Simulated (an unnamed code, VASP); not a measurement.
**Two plane-wave programs on La**

```xyz
4
Lattice="3.7700 0.0000 0.0000 -1.8850 3.2649 0.0000 0.0000 0.0000 12.1300" Properties=species:S:1:pos:R:3 pbc="T T T"
La    0.0000    0.0000    0.0000
La    0.0000    0.0000    6.0650
La    0.0000    2.1766    3.0325
La    1.8850    1.0883    9.0975
```

Alike in both runs: task relaxation of cell and atoms; functional PBE; k mesh 6 × 6 × 2; occupations gaussian, width 0.05 eV; no spin polarisation.

```csv
,VASP,unnamed code
version,VASP 6.6.1,unnamed code
potentials or method,"VASP PAW PBE potentials, release 64 (La)","scalar-relativistic, plane waves, PAW"
plane-wave cutoff (eV),600,600
valence electrons in the cell,44,44
```

|  | VASP | unnamed code | unnamed code less VASP |
| --- | --- | --- | --- |
| relaxed volume (Å³/atom) | 37.47 | 37.33 | -0.141 |
| relaxed length of the cell vector where the two differ most in proportion (Å) | 3.777 | 3.770 | -0.0070 |

Spin-orbit coupling is off throughout.
